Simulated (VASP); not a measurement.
TiSi10N16 (a cell with a defect): single point with PBE0

The system is TiSi10N16 (a cell with a defect).

```
Si Ti N
1.0
     7.66339    0.00000    0.00000
    -3.83169    6.63669    0.00000
     0.00000    0.00000    5.85228
Si Ti N
10 1 16
Direct
  0.22900 0.81890 0.36889
  0.81870 0.59033 0.12669
  0.17692 0.39931 0.37420
  0.59261 0.77335 0.37621
  0.76501 0.18888 0.12668
  0.22900 0.81891 0.88449
  0.82875 0.59978 0.62669
  0.17693 0.39931 0.87916
  0.59261 0.77335 0.87716
  0.77555 0.18506 0.62669
  0.39441 0.22552 0.62666
  0.33425 0.65966 0.38142
  0.68067 0.34582 0.12668
  0.96364 0.68203 0.37649
  0.30050 0.93575 0.12669
  0.67664 0.71805 0.12669
  0.31341 0.28804 0.37380
  0.03015 0.33513 0.12668
  0.70855 0.03744 0.37837
  0.33425 0.65967 0.87195
  0.68856 0.34669 0.62668
  0.96365 0.68204 0.87688
  0.29275 0.93591 0.62668
  0.67433 0.71178 0.62668
  0.31340 0.28802 0.87953
  0.03246 0.34089 0.62668
  0.70856 0.03744 0.87500
```

```json
{
 "Program": "VASP 6.6.1",
 "Task": "single point",
 "Functional": "PBE0",
 "Potentials or basis": "VASP PAW PBE potentials, release 64 (Si, Ti_sv, N)",
 "Cutoff": "520 eV",
 "k mesh": "1 × 1 × 1",
 "Occupations": "fermi-dirac, width 0.01 eV",
 "Spin": "no spin polarisation",
 "Dipole correction": "no",
 "Grid for exact exchange (PRECFOCK)": "Fast",
 "Charge": "-4",
 "Further INCAR settings": "ALGO = Normal; EDIFF = 1e-06; NBANDS = 85; NELECT = 136.0",
 "Share of exact exchange": "0.25"
}
```

```yaml
Largest_force: 0.468 eV/Å
```

Forces in eV/Å, atoms in the order of the input:
```
Si   0.034  0.055 -0.063
Si  -0.030 -0.091  0.000
Si   0.132 -0.035  0.016
Si   0.005 -0.001 -0.010
Si  -0.050  0.120  0.000
Si   0.034  0.055  0.064
Si  -0.005 -0.026  0.000
Si   0.133 -0.035 -0.015
Si   0.005 -0.001  0.010
Si   0.030  0.082  0.000
Ti  -0.325  0.124  0.001
N    0.007  0.009 -0.028
N    0.433  0.161  0.000
N    0.005 -0.092  0.035
N   -0.029 -0.467 -0.001
N   -0.076 -0.002 -0.001
N   -0.149  0.107  0.422
N    0.053  0.022  0.000
N   -0.033  0.041  0.029
N    0.007  0.008  0.028
N    0.095  0.038  0.000
N    0.005 -0.092 -0.036
N   -0.039 -0.081  0.000
N   -0.049  0.012  0.000
N   -0.149  0.107 -0.423
N   -0.009 -0.057  0.000
N   -0.033  0.041 -0.029
```

Levels at points of the mesh, in eV from the Fermi level:
| k point | band 65 | band 66 | band 67 | band 68 | band 69 | band 70 | band 71 | band 72 |
| --- | --- | --- | --- | --- | --- | --- | --- | --- |
| (0.00, 0.00, 0.00) | -0.67 | -0.60 | -0.34 | -0.31 | 5.30 | 5.66 | 5.70 | 5.81 |

It took 3.1 min on 1 thread of Intel Xeon 8481C (shared host), peak memory 0.48 GiB.

Caveat: the k points lie up to 1.07 Å⁻¹ apart, too coarse for converged energies, forces and pressures; the cell carries a net charge on a neutralising background, which shifts energy and pressure; the cell is charged against a uniform background, so pressure and absolute levels hang on convention; the PAW data sets were made with another functional, which shifts forces and pressure a little.
